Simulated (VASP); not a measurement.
Wanted: the native input for a VASP 6.6.1 run.

```
Task                   : single point
Functional             : PBE
Potentials or basis    : VASP PAW PBE potentials, release 64 (In_d, Cu, O)
Cutoff                 : 600 eV
k mesh                 : 4 × 4 × 4
Occupations            : gaussian, width 0.15 eV
Spin                   : collinear spin
Starting moments       : [0.0, 1.0, 0.0] μB
Dipole correction      : no
Further INCAR settings : ALGO = Normal; EDIFF = 1e-06; NBANDS = 26
```

The structure of InCuO lies in POSCAR:

```
InCuO
1.0
    4.2462567690      0.0000000031      0.0000000000
   -2.1231283872      3.6773662314      0.0000000000
    0.0000000000      0.0000000000      3.0730447089
In Cu O
1 1 1
Direct
    0.0000000000      0.0000000000      0.5000000000
    0.6666666667      0.3333333333      0.5000000000
    0.3333333333      0.6666666667      0.0000000000
```

The cell was generated, and may not be a known phase.

The input as run:

INCAR

```
SYSTEM = InCuO
PREC = Accurate ; ENCUT = 600
EDIFF = 1E-6 ; ISMEAR = 0
SIGMA = 0.15 ; LREAL = .FALSE.
LASPH = .TRUE. ; NELM = 200
ALGO = Normal ; ISIF = 2
LWAVE = .FALSE. ; LCHARG = .TRUE.
ISPIN = 2 ; MAGMOM = 0 1 0
LORBIT = 11 ; LMAXMIX = 4
GGA = PE ; LELF = .TRUE.
LVHAR = .TRUE. ; NBANDS = 26
GGA_COMPAT = .FALSE.
```

KPOINTS

```
regular mesh
0
G
  4 4 4
  0 0 0
```

Potentials or basis: VASP PAW PBE potentials, release 64 (In_d, Cu, O).

Run with:

```bash
$ cat potpaw_PBE.64/In_d/POTCAR potpaw_PBE.64/Cu/POTCAR potpaw_PBE.64/O/POTCAR > POTCAR
$ mpirun -np 1 vasp_std > vasp.out
```

It gave:

```
Pressure                                              : 0.4 GPa
Band gap on the k mesh                                : 0.25 eV (least direct gap 0.50 eV)
Net moment                                            : 0.00 μB per cell
Valence electrons inside the program's atomic spheres : In 11.40; Cu 9.89; O 4.75
```

Caveat: the k points lie up to 0.51 Å⁻¹ apart; spin-orbit coupling is left out, which moves the levels of the heavy elements.

Wall time 64 s on 1 thread of Intel(R) Xeon(R) Processor (Emerald Rapids) (shared host), peak memory 0.23 GiB.
